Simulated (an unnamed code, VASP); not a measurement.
# CsBaPt3: VASP beside the unnamed code

The input INCAR:

```
PREC = Accurate
ENCUT = 600
EDIFF = 1E-7
ISMEAR = 0
SIGMA = 0.1
LREAL = F
LASPH = T
NELM = 100
ALGO = Fast
ISIF = 3
LWAVE = F
LCHARG = F
GGA = PE
IBRION = 2
NSW = 90
EDIFFG = -0.04
```

KPOINTS

```
regular mesh
0
Gamma
  3 3 4
```

Contents of POSCAR:

```
CsBaPt3
1.0
    7.0718876106      0.0000000000      0.0000000000
   -3.5359438053      6.1244343235      0.0000000000
    0.0000000000      0.0000000000      6.0418791132
Cs Ba Pt
2 2 6
Direct
    0.3333333333      0.6666666667      0.7500000000
    0.6666666667      0.3333333333      0.2500000000
    0.0000000000      0.0000000000      0.5000000000
    0.0000000000      0.0000000000      0.0000000000
    0.1460000000      0.2919999999      0.2500000000
    0.8540000000      0.1460000000      0.7500000000
    0.8540000000      0.7080000001      0.7500000000
    0.1460000000      0.8540000000      0.2500000000
    0.7080000001      0.8540000000      0.2500000000
    0.2919999999      0.1460000000      0.7500000000
```

Input for the unnamed code:

```yaml
crystal:
  lattice:
    - [7.0718876106, 0.0, 0.0]
    - [-3.5359438053, 6.1244343235, 0.0]
    - [0.0, 0.0, 6.0418791132]
  atoms:
    - { symbol: Cs, position: [0.3333333333, 0.6666666667, 0.75] }
    - { symbol: Cs, position: [0.6666666667, 0.3333333333, 0.25] }
    - { symbol: Ba, position: [0.0, 0.0, 0.5] }
    - { symbol: Ba, position: [0.0, 0.0, 0.0] }
    - { symbol: Pt, position: [0.146, 0.2919999999, 0.25] }
    - { symbol: Pt, position: [0.854, 0.146, 0.75] }
    - { symbol: Pt, position: [0.854, 0.7080000001, 0.75] }
    - { symbol: Pt, position: [0.146, 0.854, 0.25] }
    - { symbol: Pt, position: [0.7080000001, 0.854, 0.25] }
    - { symbol: Pt, position: [0.2919999999, 0.146, 0.75] }
basis:
  ecutwfc: 420
kpoints:
  mp_grid: { grid: [3, 3, 4] }
hamiltonian:
  xc: pbe
scf:
  occupations: { method: gaussian, width: 0.1 }
  lower_state_search: "off"
output:
  forces: true
  stress: true
  eigenvalues: true
relax:
  adjacent_minimum: "off"
  f_tol: 0.04
  max_steps: 70
  cell: { stress_tol: 0.4 }
```

Alike in both runs: task relaxation of cell and atoms; functional PBE; k mesh 3 × 3 × 4; occupations gaussian, width 0.1 eV; no spin polarisation.

```csv
,VASP,unnamed code
version,VASP 6.6.1,unnamed code
potentials or method,"VASP PAW PBE potentials, release 64 (Cs_sv, Ba_sv, Pt)","scalar-relativistic, plane waves, PAW"
plane-wave cutoff (eV),600,420
valence electrons in the cell,98,146
```

|  | VASP | unnamed code | unnamed code less VASP |
| --- | --- | --- | --- |
| gap on the k mesh at the Fermi level, each at its own relaxed structure (eV) | none | none | - |
| relaxed volume (Å³/atom) | 33.29 | 32.70 | -0.585 |
| relaxed length of the cell vector where the two differ most in proportion (Å) | 6.148 | 6.068 | -0.0805 |

A gap of «none» marks a metal or a gap that the smearing closes. VASP's potentials hold 98 valence electrons a cell and the unnamed code's 146, so a difference there can come from the potentials and not from the codes.

Neither program's run includes spin-orbit coupling. Noted on VASP's run: the volume moved by over 15 %.

Cost of the runs:

|  | VASP | unnamed code |
| --- | --- | --- |
| wall time | not given | 7.5 min |
| run on | 1 core | 1 thread |
| processor | AMD EPYC 9R45 (Zen 5) | Arm Neoverse V1 |
| launch command | `mpirun -np 1 vasp_std > vasp.out` | `dft run input.yaml --threads 1 --pin off --max-ram 2560MiB --backend cpu --events-out ev --progress --plain --runs-dir out` |

Each time is that of a single run on a host shared with other jobs, which can slow it. The unnamed code's time covers its whole relaxation, of 25 steps. The unnamed code was a development build.
